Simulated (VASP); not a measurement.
Runs of VASP 6.6.1 on TaN. The structure is that of space group Fm-3m (No. 225), or close to it. The cells are those of the table. 

```tsv
level	potentials or basis	cell	gap on the mesh (eV)	pressure (GPa)	moment (μB)
PBEsol	VASP PAW PBE potentials, release 64 (Ta_pv, N)	a = 3.094 Å, angles 60.0°, 2 atoms	none	0.9	0.00
LDA	VASP PAW LDA potentials, release 64 (Ta_pv, N)	a = 3.082 Å, angles 60.0°, 2 atoms	none	(a)	0.00
PBE+D3(BJ)	VASP PAW PBE potentials, release 64 (Ta_pv, N)	a = 3.105 Å, angles 60.0°, 2 atoms	none	(b)	0.00
revPBE+D3(BJ)	VASP PAW PBE potentials, release 64 (Ta_pv, N)	a = 3.049 Å, angles 60.0°, 2 atoms	none	16.9	0.00
revPBE+D3(BJ)	VASP PAW PBE potentials, release 64 (Ta_pv, N)	a = 3.091 Å, angles 60.0°, 2 atoms	none	0.8	0.00
PBEsol+D3(BJ)	VASP PAW PBE potentials, release 64 (Ta_pv, N)	a = 3.082 Å, angles 60.0°, 2 atoms	none	-2.2	0.00
```

Alike in all rows: task single point; spin collinear; k mesh 10 × 10 × 10; cutoff (eV) 600; smearing gaussian 0.05 eV.

Question: Fill in the values left out.

Answer: (a) -0.6; (b) -0.8.

Caveats: spin-orbit coupling is left out, which moves the levels of the heavy elements; the PAW data sets were made with another functional, which shifts forces and pressure a little (at least some runs); three body term missing (at least some runs); the cell stands under pressure (at least some runs).

A k mesh can miss the band edges, and the runs leave out spin-orbit coupling on Ta.

A gap of «none» marks levels without a gap at the run's occupations.

Wall-clock times with 2 atoms in the input: revPBE+D3(BJ) single point (2 runs), 24 to 29 s each; LDA single point, 32 s; PBE+D3(BJ) single point, 33 s; PBEsol single point, 47 s; PBEsol+D3(BJ) single point, 50 s. They ran on one MPI rank of Intel Xeon 8481C. Launch command: `mpirun -np 1 vasp_std > vasp.out`. Each time covers all that its run computed. The hosts were shared with other jobs, which can slow a run.
